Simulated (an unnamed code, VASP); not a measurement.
**RbTaS2 in VASP and in the unnamed code**

The input INCAR:

```
PREC = Accurate
ENCUT = 600
EDIFF = 1E-6
ISMEAR = 0
SIGMA = 0.1
LREAL = False
LASPH = True
NELM = 150
ALGO = Normal
ISIF = 3
LWAVE = False
LCHARG = False
ISPIN = 2
MAGMOM = 0 1 0 0
LORBIT = 11
LMAXMIX = 4
GGA = PE
IBRION = 2
NSW = 90
EDIFFG = -0.04
```

File KPOINTS:

```
regular mesh
0
Gamma
  4 4 4
```

File POSCAR:

```
RbTaS2
1.0
    4.9500000000      0.0000000000      0.0000000000
    0.0000000000      4.9500000000      0.0000000000
    0.0000000000      0.0000000000      4.9040289600
Rb Ta S
1 1 2
Direct
    0.5000000000      0.5000000000      0.5000000000
    0.0000000000      0.0000000000      0.0000000000
    0.5000000000      0.0000000000      0.0000000000
    0.0000000000      0.5000000000      0.0000000000
```

Input for the unnamed code:

```yaml
crystal:
  lattice:
    - [4.95, 0.0, 0.0]
    - [0.0, 4.95, 0.0]
    - [0.0, 0.0, 4.90402896]
  atoms:
    - { symbol: Rb, position: [0.5, 0.5, 0.5] }
    - { symbol: Ta, position: [0.0, 0.0, 0.0], spin: 1.0 }
    - { symbol: S, position: [0.5, 0.0, 0.0] }
    - { symbol: S, position: [0.0, 0.5, 0.0] }
basis:
  ecutwfc: 420
kpoints:
  mp_grid: { grid: [4, 4, 4] }
hamiltonian:
  xc: pbe
scf:
  occupations: { method: gaussian, width: 0.1 }
  lower_state_search: "off"
output:
  forces: true
  stress: true
  eigenvalues: true
  populations: true
magnetization:
  spin_polarized: true
relax:
  adjacent_minimum: "off"
  f_tol: 0.04
  max_steps: 70
  cell: { stress_tol: 0.4 }
```

Alike in both runs: task relaxation of cell and atoms; functional PBE; k mesh 4 × 4 × 4; occupations gaussian, width 0.1 eV; collinear spin.

```csv
,VASP,unnamed code
version,VASP 6.6.1,unnamed code
potentials or method,"VASP PAW PBE potentials, release 64 (Rb_sv, Ta_pv, S)","scalar-relativistic, plane waves, PAW"
plane-wave cutoff (eV),600,420
valence electrons in the cell,32,34
```

```tsv
	VASP	unnamed code	unnamed code less VASP
gap on the k mesh at the Fermi level, each at its own relaxed structure (eV)	none	none	-
net moment per atom (μB)	0.19	0.20	+0.005
size of the moment on the site where the two differ most (μB)	0.50	0.37	-0.133
relaxed volume (Å³/atom)	26.28	26.06	-0.219
relaxed length of the cell vector where the two differ most in proportion (Å)	4.508	4.464	-0.0440
```

Site moments also hang on the region over which each program counts them. A gap of «none» marks a metal or a gap that the smearing closes. VASP's potentials hold 32 valence electrons a cell and the unnamed code's 34, so a difference there can come from the potentials and not from the codes.

Spin-orbit coupling is off throughout.

Cost of the runs:

- unnamed code: 60 s of wall time on 1 thread of an AMD EPYC 7R43 (Zen 3), started by `dft run input.yaml --threads 1 --pin off --max-ram 2048MiB --backend cpu --events-out ev --progress --plain --runs-dir out`.

Each run was timed once on a shared host, so it is rough. The unnamed code's time covers its whole relaxation, of 6 steps. The unnamed code was a development build.
